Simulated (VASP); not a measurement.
# Ti6Mo (F-43m) in VASP: single point with PBE

Aim: the single point of Ti6Mo with PBE.

All numbers are computed with VASP 6.6.1; they aren't measurements. Logs are shortened: lines on timing, memory, paths and dates and some standing lists are left out, and cuts for length are marked.

### Step 1. The cell of the first run

Symmetry: F-43m, No. 216, cubic system. The conventional cell has a = 8.022 Å, b = 8.022 Å, c = 8.022 Å, α = 90.00°, β = 90.00°, γ = 90.00°. Ti (site symmetry 3m) has 4 Ti at 1.95 to 2.48 Å within 2.6 Å. Ti (site symmetry -43m) has 4 Ti at 1.95 Å within 2.6 Å. Ti (site symmetry -43m) has 16 Ti at 3.37 to 3.47 Å and 4 Mo at 3.47 Å within 4.4 Å. Mo (site symmetry -43m) has 22 Ti at 3.29 to 4.01 Å within 4.3 Å.

The cell was generated, and may not be a known phase.

### Step 2. Single point, PBE

INCAR

```
SYSTEM = Ti6Mo
  PREC = Accurate
  ENCUT = 500
  EDIFF = 1E-6
  ISMEAR = 0
  SIGMA = 0.2
  LREAL = .False.
  LASPH = .True.
  NELM = 120
  ALGO = Normal
  ISIF = 2
  LWAVE = .False.
  LCHARG = .True.
  GGA = PE
  LELF = .True.
  LVHAR = .True.
  NBANDS = 52
  GGA_COMPAT = .False.
```

KPOINTS

```
regular mesh
0
Gamma
  4 4 4
  0 0 0
```

POSCAR

```
Ti6Mo
1.0
    0.0000000000      4.0108220411      4.0108220411
    4.0108220411      0.0000000000      4.0108220411
    4.0108220411      4.0108220411      0.0000000000
Ti Mo
6 1
Direct
    0.3593892315      0.3593892315      0.3593892315
    0.3593892315      0.3593892315      0.9218323055
    0.3593892315      0.9218323055      0.3593892315
    0.9218323055      0.3593892315      0.3593892315
    0.5000000000      0.5000000000      0.5000000000
    0.7500000000      0.7500000000      0.7500000000
    0.0000000000      0.0000000000      0.0000000000
```

Potentials or basis: VASP PAW PBE potentials, release 64 (Ti_sv, Mo_sv).

On the command line:

```console
> cat potpaw_PBE.64/Ti_sv/POTCAR potpaw_PBE.64/Mo_sv/POTCAR > POTCAR
> mpirun -np 1 vasp_std > vasp.out
```

OUTCAR:

```text
SYSTEM = Ti6Mo
   PREC = Accurate
   ENCUT = 500
   EDIFF = 1E-6
   ISMEAR = 0
   LREAL = .False.
   LASPH = .True.
   NELM = 120
   ISIF = 2
   GGA = PE

 ion  position               nearest neighbor table
   1  0.359  0.359  0.359-   5 1.95   3 2.48   4 2.48   2 2.48
   2  0.359  0.359  0.922-   5 1.95   3 2.48   4 2.48   1 2.48
   3  0.359  0.922  0.359-   5 1.95   2 2.48   4 2.48   1 2.48
   4  0.922  0.359  0.359-   5 1.95   2 2.48   3 2.48   1 2.48
   5  0.500  0.500  0.500-   1 1.95   3 1.95   4 1.95   2 1.95
   6  0.750  0.750  0.750-
   7  0.000  0.000  0.000-

  LATTYP: Found a face centered cubic cell.
 ALAT       =     8.0216440822

  Lattice vectors:

 A1 = (   0.0000000000,   4.0108220411,   4.0108220411)
 A2 = (   4.0108220411,   0.0000000000,   4.0108220411)
 A3 = (   4.0108220411,   4.0108220411,   0.0000000000)

Analysis of symmetry for initial positions (statically):
=====================================================================
 Subroutine PRICEL returns:
 Original cell was already a primitive cell.

 Routine SETGRP: Setting up the symmetry group for a
 face centered cubic supercell.

 Subroutine GETGRP returns: Found 24 space group operations
 (whereof 24 operations were pure point group operations)
 out of a pool of 48 trial point group operations.

The static configuration has the point symmetry T_d .

Analysis of symmetry for dynamics (positions and initial velocities):
=====================================================================
 Subroutine PRICEL returns:
 Original cell was already a primitive cell.

 Routine SETGRP: Setting up the symmetry group for a
 face centered cubic supercell.

 Subroutine GETGRP returns: Found 24 space group operations
 (whereof 24 operations were pure point group operations)
 out of a pool of 48 trial point group operations.

The dynamic configuration has the point symmetry T_d .

 Subroutine INISYM returns: Found 24 space group operations
 (whereof 24 operations are pure point group operations),
 and found     1 'primitive' translations

----------------------------------------------------------------------------------------

                                     Primitive cell

  volume of cell :     129.0417

  direct lattice vectors                    reciprocal lattice vectors
     0.000000000  4.010822041  4.010822041    -0.124662724  0.124662724  0.124662724
     4.010822041  0.000000000  4.010822041     0.124662724 -0.124662724  0.124662724
     4.010822041  4.010822041  0.000000000     0.124662724  0.124662724 -0.124662724

  length of vectors
     5.672158927  5.672158927  5.672158927     0.215922171  0.215922171  0.215922171

  position of ions in fractional coordinates (direct lattice)
     0.359389232  0.359389232  0.359389232
     0.359389232  0.359389232  0.921832305
     0.359389232  0.921832305  0.359389232
     0.921832305  0.359389232  0.359389232
     0.500000000  0.500000000  0.500000000
     0.750000000  0.750000000  0.750000000
     0.000000000  0.000000000  0.000000000

  ion indices of the primitive-cell ions
   primitive index   ion index
                 1           1
                 2           2
                 3           3
                 4           4
                 5           5
                 6           6
                 7           7

----------------------------------------------------------------------------------------

 KPOINTS: regular mesh

Automatic generation of k-mesh.
 Grid dimensions read from file:
 generate k-points for:    4    4    4

 Generating k-lattice:

  Cartesian coordinates                     Fractional coordinates (reciprocal lattice)
    -0.031165681  0.031165681  0.031165681     0.250000000  0.000000000  0.000000000
     0.031165681 -0.031165681  0.031165681     0.000000000  0.250000000  0.000000000
     0.031165681  0.031165681 -0.031165681     0.000000000  0.000000000  0.250000000

  Length of vectors
     0.053980543  0.053980543  0.053980543

  Shift w.r.t. Gamma in fractional coordinates (k-lattice)
     0.000000000  0.000000000  0.000000000

 Subroutine IBZKPT returns following result:
 ===========================================

 Found      8 irreducible k-points:

 Following reciprocal coordinates:
            Coordinates               Weight
  0.000000  0.000000  0.000000      1.000000
  0.250000  0.000000  0.000000      8.000000
  0.500000  0.000000  0.000000      4.000000
  0.250000  0.250000  0.000000      6.000000
  0.500000  0.250000  0.000000     24.000000
 -0.250000  0.250000  0.000000     12.000000
  0.500000  0.500000  0.000000      3.000000
 -0.250000  0.500000  0.250000      6.000000
   k-points           NKPTS =      8   k-points in BZ     NKDIM =      8   number of bands    NBANDS=     52
   number of dos      NEDOS =    301   number of ions     NIONS =      7
   total plane-waves  NPLWV =  74088
   dimension x,y,z NGX =    42 NGY =   42 NGZ =   42
   dimension x,y,z NGXF=    84 NGYF=   84 NGZF=   84
   ions per type =               6   1
   NGX,Y,Z   is equivalent  to a cutoff of  12.31, 12.31, 12.31 a.u.
   NGXF,Y,Z  is equivalent  to a cutoff of  24.62, 24.62, 24.62 a.u.
 SYSTEM =  Ti6Mo
   PREC   = accura    normal or accurate (medium, high low for compatibility)
   ISTART =      0    job   : 0-new  1-cont  2-samecut
   ICHARG =      2    charge: 1-file 2-atom 10-const
   ISPIN  =      1    spin polarized calculation?
   LNONCOLLINEAR =      F non collinear calculations
   LSORBIT =      F    spin-orbit coupling
   LASPH  =      T    aspherical Exc in radial PAW
   ENCUT  =  500.0 eV  36.75 Ry    6.06 a.u.  10.34 10.34 10.34*2*pi/ulx,y,z
   NELM   =    120;   NELMIN=  2; NELMDL= -5     # of ELM steps
   EDIFF  = 0.1E-05   stopping-criterion for ELM
   LREAL  =      F    real-space projection
   EDIFFG = 0.1E-04   stopping-criterion for IOM
   NSW    =      0    number of steps for IOM
   IBRION =     -1    ionic relax: 0-MD 1-quasi-New 2-CG
   NFREE  =      0    steps in history (QN), initial steepest desc. (CG)
   ISIF   =      2    stress and relaxation
   ISYM   =      2    0-nonsym 1-usesym 2-fastsym
   POTIM  = 0.5000    time-step for ionic-motion
   TEBEG  =    0.0;   TEEND  =   0.0 temperature during run
   PSTRESS=    0.0 pullay stress
   NELECT =      86.0000    total number of electrons
   NUPDOWN=      -1.0000    fix difference up-down
   EMIN   =  10.00;   EMAX   =-10.00  energy-range for DOS
   EFERMI =   0.00;   METHOD = LEGACY
   ISMEAR =     0;   SIGMA  =   0.20  broadening in eV -4-tet -1-fermi 0-gaus
   EFERMI_NEDOS =   21; number of points for ismear=-14 and -15
   IALGO  =     38    algorithm
   IMIX   =      4    mixing-type and parameters
     AMIX     =   0.40;   BMIX     =  1.00
     AMIX_MAG =   1.60;   BMIX_MAG =  1.00
  volume/ion in A,a.u.               =      18.43       124.40
  Fermi-wavevector in a.u.,A,eV,Ry     =   1.429983  2.702276 27.821898  2.044852
  Thomas-Fermi vector in A             =   2.549878
   LORBIT       =      0    0 simple, 1 ext, 2 COOP (PROOUT), +10 PAW based schemes
   GGA     = PE    functional components
   LHFCALC =     F    Hartree Fock is set to
   AEXX    =    0.0000 exact exchange contribution
   IVDW    =     0    specifies the selected vdW correction
   LEPSILON=     F    determine dielectric tensor
   LRPA    =     F    only Hartree local field effects (RPA)
 non-spin polarized calculation
 Gauss-broadening in eV      SIGMA  =   0.20
  energy-cutoff  :      500.00
  volume of cell :      129.04
 maximum number of plane-waves:      3299
 NGX is ok and might be reduce to    42

 number of electron      85.9999989 magnetization

 Free energy of the ion-electron system (eV)
  ---------------------------------------------------
  ext. energy  EPLUGINS =         0.00000000
  ---------------------------------------------------
  free energy    TOTEN  =       -49.00795177 eV

  energy without entropy =      -48.93357141  energy(sigma->0) =      -48.97076159

 E-fermi :   7.4855     XC(G=0): -11.2091

 val. band max:        7.4319939545   @ k =   0.5000   0.5000   0.0000
 cond. band min:       7.6216444118   @ k =   0.5000   0.5000   0.0000
 fundamental gap:      0.1896504573
 Fermi energy:         7.4854902914

 k-point     1 :       0.0000    0.0000    0.0000
  band No.  band energies     occupation
      1     -53.4783      2.00000
      2     -49.9807      2.00000
      3     -49.7043      2.00000
      4     -48.9349      2.00000
      5     -48.9349      2.00000
      6     -48.9349      2.00000
[... 44 lines left out ...]
     51       8.5820      0.00000
     52       9.9906      0.00000

 k-point     2 :       0.2500    0.0000    0.0000
  band No.  band energies     occupation
      1     -53.4783      2.00000
      2     -49.9806      2.00000
      3     -49.6631      2.00000
      4     -49.0096      2.00000
      5     -48.9349      2.00000
      6     -48.9349      2.00000
[... 44 lines left out ...]
     51       8.8691      0.00000
     52       9.6518      0.00000

 k-point     3 :       0.5000    0.0000    0.0000
  band No.  band energies     occupation
      1     -53.4783      2.00000
      2     -49.9804      2.00000
      3     -49.6124      2.00000
      4     -49.0917      2.00000
      5     -48.9349      2.00000
      6     -48.9349      2.00000
[... 44 lines left out ...]
     51       9.2346      0.00000
     52       9.2795      0.00000

 k-point     4 :       0.2500    0.2500    0.0000
  band No.  band energies     occupation
      1     -53.4783      2.00000
      2     -49.9805      2.00000
      3     -49.6475      2.00000
      4     -49.0358      2.00000
      5     -48.9349      2.00000
      6     -48.9349      2.00000
[... 44 lines left out ...]
     51       8.8288      0.00000
     52       9.3965      0.00000

 k-point     5 :       0.5000    0.2500    0.0000
  band No.  band energies     occupation
      1     -53.4783      2.00000
      2     -49.9804      2.00000
      3     -49.5920      2.00000
      4     -49.1220      2.00000
      5     -48.9350      2.00000
      6     -48.9350      2.00000
[... 44 lines left out ...]
     51       9.0192      0.00000
     52       9.2865      0.00000

 k-point     6 :      -0.2500    0.2500    0.0000
  band No.  band energies     occupation
      1     -53.4783      2.00000
      2     -49.9805      2.00000
      3     -49.6123      2.00000
      4     -49.0917      2.00000
      5     -48.9350      2.00000
      6     -48.9349      2.00000
[... 44 lines left out ...]
     51       8.9549      0.00000
     52       9.2488      0.00000

 k-point     7 :       0.5000    0.5000    0.0000
  band No.  band energies     occupation
      1     -53.4783      2.00000
      2     -49.9804      2.00000
      3     -49.5688      2.00000
      4     -49.1549      2.00000
      5     -48.9350      2.00000
      6     -48.9350      2.00000
[... 44 lines left out ...]
     51       9.1040      0.00000
     52       9.1093      0.00000

 k-point     8 :      -0.2500    0.5000    0.2500
  band No.  band energies     occupation
      1     -53.4782      2.00000
      2     -49.9804      2.00000
      3     -49.5688      2.00000
      4     -49.1549      2.00000
      5     -48.9350      2.00000
      6     -48.9350      2.00000
[... 44 lines left out ...]
     51       8.9892      0.00000
     52       9.0894      0.00000

------------------------ aborting loop because EDIFF is reached ----------------------------------------

  FORCE on cell =-STRESS in cart. coord.  units (eV):
  Direction    XX          YY          ZZ          XY          YZ          ZX
  --------------------------------------------------------------------------------------
  -------------------------------------------------------------------------------------
  Total        1.6742438      1.6742438      1.6742438      0.0000000     -0.0000000     -0.0000000
  in kB       20.7873493     20.7873493     20.7873493      0.0000000     -0.0000000     -0.0000000
  external PRESSURE =      20.7873493 kB  Pullay stress =       0.0000000 kB

 VOLUME and BASIS-vectors are now :
 -----------------------------------------------------------------------------
  energy-cutoff  :      500.00
  volume of cell :      129.04
      direct lattice vectors                 reciprocal lattice vectors
     0.000000000  4.010822041  4.010822041    -0.124662724  0.124662724  0.124662724
     4.010822041  0.000000000  4.010822041     0.124662724 -0.124662724  0.124662724
     4.010822041  4.010822041  0.000000000     0.124662724  0.124662724 -0.124662724

 POSITION                                       TOTAL-FORCE (eV/Angst)
 -----------------------------------------------------------------------------------
      2.88289      2.88289      2.88289        -0.335690     -0.335690     -0.335690
      5.13875      5.13875      2.88289         0.335690      0.335690     -0.335690
      5.13875      2.88289      5.13875         0.335690     -0.335690      0.335690
      2.88289      5.13875      5.13875        -0.335690      0.335690      0.335690
      4.01082      4.01082      4.01082        -0.000000     -0.000000     -0.000000
      6.01623      6.01623      6.01623        -0.000000     -0.000000     -0.000000
      0.00000      0.00000      0.00000        -0.000000     -0.000000     -0.000000
 -----------------------------------------------------------------------------------
    total drift:                               -0.000004     -0.000004     -0.000004

  FREE ENERGIE OF THE ION-ELECTRON SYSTEM (eV)
  ---------------------------------------------------
  free  energy   TOTEN  =       -49.0079517686 eV

  energy  without entropy=      -48.9335714149  energy(sigma->0) =      -48.97076159
```

Run time: 1.9 min. Hardware: 1 thread of Intel Xeon 8481C, shared host; peak memory 0.27 GiB.

What came out:

```
Free energy            : -49.0080 eV
Pressure               : 2.1 GPa
Largest force          : 0.581 eV/Å
Band gap on the k mesh : zero (bands 43 and 44 overlap by 0.05 eV)
```

Forces on the atoms (eV/Å):
```
Ti  -0.336 -0.336 -0.336
Ti   0.336  0.336 -0.336
Ti   0.336 -0.336  0.336
Ti  -0.336  0.336  0.336
Ti   0.000  0.000  0.000
Ti   0.000  0.000  0.000
Mo   0.000  0.000  0.000
```

Levels at points of the mesh, in eV from the Fermi level:
```tsv
k point	band 39	band 40	band 41	band 42	band 43	band 44	band 45	band 46	band 47	band 48
(0.00, 0.00, 0.00)	-0.58	-0.58	-0.58	-0.51	-0.51	0.72	0.72	0.76	0.76	0.76
(0.50, 0.00, 0.00)	-0.85	-0.85	-0.50	-0.40	-0.40	0.39	0.39	0.77	0.77	0.81
(0.50, 0.50, 0.00)	-1.23	-0.57	-0.57	-0.16	-0.05	0.14	0.60	0.60	0.77	0.79
```

Caveat: atoms lie so close that the PAW spheres overlap strongly, which falsifies energies and pressures.

The gap in the log of VASP goes by the Fermi energy; the results here count the filled bands.